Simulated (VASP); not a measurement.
Runs of VASP 6.6.1 on SiC. The structure is that of space group Cm (No. 8), or close to it. The cells are those of the table. 

```csv
cell,gap on the mesh (eV),pressure (GPa),largest force (eV/Å)
"a = 3.076, b = 3.076, c = 10.183 Å, angles 83.5, 83.5, 60.0°, 8 atoms",0.37,-1.3,1.56
"a = 3.076, b = 3.076, c = 10.858 Å, angles 71.4, 71.4, 60.0°, 8 atoms",(a),0.3,2.63
"a = 3.076, b = 3.076, c = 10.337 Å, angles 79.3, 79.3, 60.0°, 8 atoms",0.47,-1.5,1.07
"a = 3.076, b = 3.076, c = 10.563 Å, angles 75.2, 75.2, 60.0°, 8 atoms",0.37,0.1,1.95
"a = 3.076, b = 3.076, c = 10.106 Å, angles 87.8, 87.8, 60.0°, 8 atoms",(b),-0.2,1.59
```

Alike in all rows: task single point; level r2SCAN; potentials or basis VASP PAW PBE potentials, release 64 (Si, C); no spin polarisation; k mesh 8 × 8 × 3; cutoff (eV) 520; smearing gaussian 0.05 eV.

Question: Fill in the values left out.

Answer: (a) 0.71; (b) 2.60.

Caveats: the PAW data sets were made with another functional, which shifts forces and pressure a little; semilocal functionals underestimate gaps, and a narrow one can read as zero (at least some runs); the stress differs along the axes, from -5 to 1 GPa (at least some runs); the stress differs along the axes, from -4 to 7 GPa (at least some runs); the stress differs along the axes, from -5 to 2 GPa (at least some runs); the stress differs along the axes, from -6 to 8 GPa (at least some runs).

A k mesh can miss the band edges.

Time and hardware: 5 timed runs behind this (r2SCAN single point; inputs of 8 atoms) needed 6.9 to 8.4 min of wall time each (median 7.2 min), on one MPI rank of AMD EPYC 7R13 (Zen 3). Launch command: `mpirun -np 1 vasp_std > vasp.out`. The hosts were shared with other jobs, which can slow a run.
